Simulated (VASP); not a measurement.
# Ni (Fm-3m) in VASP: single point with PBE

Aim: the single point of Ni with PBE.

Program: VASP 6.6.1. These are calculated values, not measurements. Logs are shortened: lines on timing, memory, paths and dates and some standing lists are left out, and cuts for length are marked.

## Step 1: The cell of the first run

Symmetry: Fm-3m, No. 225, cubic system. Conventional cell: a = 3.518 Å, b = 3.518 Å, c = 3.518 Å, α = 90.00°, β = 90.00°, γ = 90.00°. Within 3.3 Å of Ni (site symmetry m-3m) lie 12 Ni at 2.49 Å.

## Step 2: Single point, PBE, collinear spin, ferromagnetic start

POSCAR

```
Ni
1.0
    0.0000000000      1.7592379080      1.7592379080
    1.7592379080      0.0000000000      1.7592379080
    1.7592379080      1.7592379080      0.0000000000
Ni
1
Direct
    0.0000000000      0.0000000000      0.0000000000
```

INCAR.step1

```
ALGO     = Normal         # electronic algorithm
EDIFF    = 1E-6           # SCF threshold, eV
ENCUT    = 520            # plane-wave cutoff, eV
GGA      = PE             # functional
ISIF     = 2              # what is computed and relaxed
ISMEAR   = 0              # smearing method
ISPIN    = 2              # spin polarisation
LASPH    = True           # aspherical terms in the spheres
LCHARG   = True           # write CHGCAR
LMAXMIX  = 4              # l up to which the mixer works
LREAL    = False          # projectors in reciprocal space
LWAVE    = False          # write WAVECAR
MAGMOM   = 0.75           # initial moments
NBANDS   = 15             # bands
NELM     = 150            # most SCF steps
PREC     = Accurate       # precision mode
SIGMA    = 0.1            # smearing width, eV
```

KPOINTS.step1

```
k-points
0
Gamma
  20 20 20
```

INCAR.step2

```
ALGO     = Normal         # electronic algorithm
EDIFF    = 1E-6           # SCF threshold, eV
ENCUT    = 520            # plane-wave cutoff, eV
GGA      = PE             # functional
ICHARG   = 11             # starting density
ISIF     = 2              # what is computed and relaxed
ISMEAR   = -5             # smearing method
ISPIN    = 2              # spin polarisation
LASPH    = True           # aspherical terms in the spheres
LCHARG   = False          # write CHGCAR
LMAXMIX  = 4              # l up to which the mixer works
LORBIT   = 11             # projections on sites
LREAL    = False          # projectors in reciprocal space
LWAVE    = False          # write WAVECAR
MAGMOM   = 0.75           # initial moments
NEDOS    = 2001           # points of the DOS
NELM     = 150            # most SCF steps
PREC     = Accurate       # precision mode
SIGMA    = 0.1            # smearing width, eV
```

KPOINTS.step2

```
k-points
0
Gamma
  30 30 30
```

Potentials or basis: VASP PAW PBE potentials, release 64 (Ni).

Started as:

```
$ cat potpaw_PBE.64/Ni/POTCAR > POTCAR
$ cp INCAR.step1 INCAR
$ cp KPOINTS.step1 KPOINTS
$ mpirun -np 1 vasp_std > vasp.out
$ cp INCAR.step2 INCAR
$ cp KPOINTS.step2 KPOINTS
$ mpirun -np 1 vasp_std > vasp.out
```

OUTCAR:

```text
EDIFF = 1E-6
   ENCUT = 520
   GGA = PE
   ICHARG = 11
   ISIF = 2
   ISMEAR = -5
   ISPIN = 2
   LASPH = True
   LORBIT = 11
   LREAL = False
   NELM = 150
   PREC = Accurate

 ion  position               nearest neighbor table
   1  0.000  0.000  0.000-

  LATTYP: Found a face centered cubic cell.
 ALAT       =     3.5184758160

  Lattice vectors:

 A1 = (   0.0000000000,   1.7592379080,   1.7592379080)
 A2 = (   1.7592379080,   0.0000000000,   1.7592379080)
 A3 = (   1.7592379080,   1.7592379080,   0.0000000000)

Analysis of symmetry for initial positions (statically):
=====================================================================
 Subroutine PRICEL returns:
 Original cell was already a primitive cell.

 Routine SETGRP: Setting up the symmetry group for a
 face centered cubic supercell.

 Subroutine GETGRP returns: Found 48 space group operations
 (whereof 48 operations were pure point group operations)
 out of a pool of 48 trial point group operations.

The static configuration has the point symmetry O_h .

Analysis of symmetry for dynamics (positions and initial velocities):
=====================================================================
 Subroutine PRICEL returns:
 Original cell was already a primitive cell.

 Routine SETGRP: Setting up the symmetry group for a
 face centered cubic supercell.

 Subroutine GETGRP returns: Found 48 space group operations
 (whereof 48 operations were pure point group operations)
 out of a pool of 48 trial point group operations.

The dynamic configuration has the point symmetry O_h .

Analysis of structural, dynamic, and magnetic symmetry:
=====================================================================
 Subroutine PRICEL returns:
 Original cell was already a primitive cell.

 Routine SETGRP: Setting up the symmetry group for a
 face centered cubic supercell.

 Subroutine GETGRP returns: Found 48 space group operations
 (whereof 48 operations were pure point group operations)
 out of a pool of 48 trial point group operations.

The overall configuration has the point symmetry O_h .

 Subroutine INISYM returns: Found 48 space group operations
 (whereof 48 operations are pure point group operations),
 and found     1 'primitive' translations

----------------------------------------------------------------------------------------

                                     Primitive cell

  volume of cell :      10.8894

  direct lattice vectors                    reciprocal lattice vectors
     0.000000000  1.759237908  1.759237908    -0.284213976  0.284213976  0.284213976
[... 117 lines left out ...]
 spin polarized calculation
 Fermi weights with tetrahedron method with Bloechl corrections
  energy-cutoff  :      520.00
  volume of cell :       10.89
 maximum number of plane-waves:       305

 number of electron      10.0000009 magnetization       0.6284064

 Free energy of the ion-electron system (eV)
  ---------------------------------------------------
  ext. energy  EPLUGINS =         0.00000000
  ---------------------------------------------------
  free energy    TOTEN  =        -5.47021233 eV

  energy without entropy =       -5.47021233  energy(sigma->0) =       -5.47021233

 E-fermi :   9.3743     XC(G=0): -13.2505

 val. band max:        9.3981963178   @ k =   0.4000   0.0667   0.0000
 cond. band min:       9.3062608295   @ k =   0.3667   0.3667   0.0000
 fundamental gap:     -0.0919354883
 Fermi energy:         9.3742575654

 spin component 1

 k-point     1 :       0.0000    0.0000    0.0000
  band No.  band energies     occupation
      1       0.3604      1.00000
      2       6.9278      1.00000
      3       6.9278      1.00000
      4       6.9278      1.00000
      5       8.1053      1.00000
      6       8.1053      1.00000
      7      33.0815      0.00000
      8      36.9348      0.00000
      9      36.9348      0.00000
[... 265 lines left out ...]
 k-point    24 :       0.2667    0.0333    0.0000
  band No.  band energies     occupation
      1       2.7091      1.00000
      2       6.5899      1.00000
      3       7.1554      1.00000
      4       7.1689      1.00000
      5       8.1189      1.00000
      6       8.2626      1.00000
      7      23.5319      0.00000
      8      32.8024      0.00000
      9      33.6061      0.00000

 [... further k-points ...]

 spin component 2

 k-point     1 :       0.0000    0.0000    0.0000
  band No.  band energies     occupation
      1       0.3244      1.00000
      2       7.6855      1.00000
      3       7.6855      1.00000
      4       7.6855      1.00000
      5       8.6917      1.00000
      6       8.6917      1.00000
      7      32.9168      0.00000
      8      36.9148      0.00000
      9      36.9148      0.00000
[... 265 lines left out ...]
 k-point    24 :       0.2667    0.0333    0.0000
  band No.  band energies     occupation
      1       2.7074      1.00000
      2       7.2362      1.00000
      3       7.8423      1.00000
      4       7.8653      1.00000
      5       8.7803      1.00000
      6       8.9257      1.00000
      7      23.6753      0.00000
      8      32.7012      0.00000
      9      33.6942      0.00000

 [... further k-points ...]

------------------------ aborting loop because EDIFF is reached ----------------------------------------

  FORCE on cell =-STRESS in cart. coord.  units (eV):
  Direction    XX          YY          ZZ          XY          YZ          ZX
  --------------------------------------------------------------------------------------
  -------------------------------------------------------------------------------------
  Total        0.0121742      0.0121742      0.0121742      0.0000000      0.0000000     -0.0000000
  in kB        1.7912101      1.7912101      1.7912101      0.0000000      0.0000000     -0.0000000
  external PRESSURE =       1.7912101 kB  Pullay stress =       0.0000000 kB

 VOLUME and BASIS-vectors are now :
 -----------------------------------------------------------------------------
  energy-cutoff  :      520.00
  volume of cell :       10.89
      direct lattice vectors                 reciprocal lattice vectors
     0.000000000  1.759237908  1.759237908    -0.284213976  0.284213976  0.284213976
     1.759237908  0.000000000  1.759237908     0.284213976 -0.284213976  0.284213976
     1.759237908  1.759237908  0.000000000     0.284213976  0.284213976 -0.284213976

 POSITION                                       TOTAL-FORCE (eV/Angst)
 -----------------------------------------------------------------------------------
      0.00000      0.00000      0.00000         0.000000      0.000000     -0.000000
 -----------------------------------------------------------------------------------
    total drift:                               -0.000000     -0.000000     -0.000000

  FREE ENERGIE OF THE ION-ELECTRON SYSTEM (eV)
  ---------------------------------------------------
  free  energy   TOTEN  =        -5.4702123261 eV

  energy  without entropy=       -5.4702123261  energy(sigma->0) =       -5.47021233

 total charge

# of ion       s       p       d       tot
------------------------------------------
    1        0.497   0.497   8.314   9.308

 magnetization (x)

# of ion       s       p       d       tot
------------------------------------------
    1       -0.007  -0.025   0.670   0.638
```

OSZICAR.step1:

```text
N       E                     dE             d eps       ncg     rms          rms(c)
DAV:   1     0.330654534906E+02    0.33065E+02   -0.41985E+03 16322   0.854E+02
DAV:   2    -0.506569339561E+01   -0.38131E+02   -0.35352E+02 17467   0.162E+02
DAV:   3    -0.649487058210E+01   -0.14292E+01   -0.14143E+01 18671   0.307E+01
DAV:   4    -0.650356216072E+01   -0.86916E-02   -0.86901E-02 18955   0.229E+00
DAV:   5    -0.650366695429E+01   -0.10479E-03   -0.10479E-03 19057   0.227E-01    0.989E+00
DAV:   6    -0.581659900733E+01    0.68707E+00   -0.13599E+01 22248   0.402E+01    0.591E+00
DAV:   7    -0.549249267007E+01    0.32411E+00   -0.23505E+00 20467   0.151E+01    0.193E+00
DAV:   8    -0.547795377566E+01    0.14539E-01   -0.24868E-02 19273   0.108E+00    0.930E-01
DAV:   9    -0.547557174709E+01    0.23820E-02   -0.19449E-03 25190   0.278E-01    0.251E-01
DAV:  10    -0.547514787356E+01    0.42387E-03   -0.44052E-04 25621   0.111E-01    0.386E-02
DAV:  11    -0.547513311919E+01    0.14754E-04   -0.45965E-05 23584   0.465E-02    0.320E-02
DAV:  12    -0.547513415568E+01   -0.10365E-05   -0.12029E-06 16348   0.818E-03    0.761E-03
DAV:  13    -0.547513421635E+01   -0.60672E-07   -0.28538E-07 12692   0.504E-03
   1 F= -.54751342E+01 E0= -.54707476E+01  d E =-.877321E-02  mag=     0.6284
```

Run time: 2.6 min. Hardware: 1 thread of AMD EPYC 7R13 (Zen 3), shared host; peak memory 0.2 GiB.

Results:

* Net moment: 0.63 μB per cell
* Site moments: Ni +0.64 μB
* Valence electrons inside the program's atomic spheres: Ni 9.31
